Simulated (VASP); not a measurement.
Runs of VASP 6.6.1 on TaSi2. The structure is that of space group P6_222 (No. 180), or close to it. The cells are those of the table. 

| cell | gap on the mesh (eV) | pressure (GPa) | largest force (eV/Å) |
| --- | --- | --- | --- |
| a = 4.642, b = 4.642, c = 6.884 Å, angles 90.0, 90.0, 120.0°, 9 atoms | none | (a) | 0.25 |
| a = 4.642, b = 4.642, c = 6.556 Å, angles 90.0, 90.0, 120.0°, 9 atoms | none | 11.1 | 0.11 |
| a = 4.761, b = 4.761, c = 6.392 Å, angles 90.0, 90.0, 120.0°, 9 atoms | none | 6.5 | 0.09 |
| a = 4.642, b = 4.642, c = 6.720 Å, angles 90.0, 90.0, 120.0°, 9 atoms | none | 5.2 | 0.20 |

Alike in all rows: task single point; level PBEsol; potentials or basis VASP PAW PBE potentials, release 64 (Ta_pv, Si); no spin polarisation; k mesh 12 × 12 × 6; cutoff (eV) 520; smearing gaussian 0.15 eV.

**Question.** Fill in the values left out.

**Answer.** (a) 0.4.

Caveats: the PAW data sets were made with another functional, which shifts forces and pressure a little; spin-orbit coupling is left out, which moves the levels of the heavy elements; an odd number of electrons without spin polarisation forces a metal; a magnetic or distorted state may lie lower; the stress differs along the axes, from -15 to 8 GPa (at least some runs); the stress differs along the axes, from 6 to 14 GPa (at least some runs); the stress differs along the axes, from 3 to 14 GPa (at least some runs).

A k mesh can miss the band edges, and the runs leave out spin-orbit coupling on Ta.

A gap of «none» marks levels without a gap at the run's occupations.

Cost: 4 timed runs behind this (PBEsol single point; inputs of 9 atoms) took 12 to 15 min of wall time each, on one MPI rank of Intel Xeon 8259CL. Launch command: `mpirun -np 1 vasp_std > vasp.out`. The hosts were shared, so the times are rough.
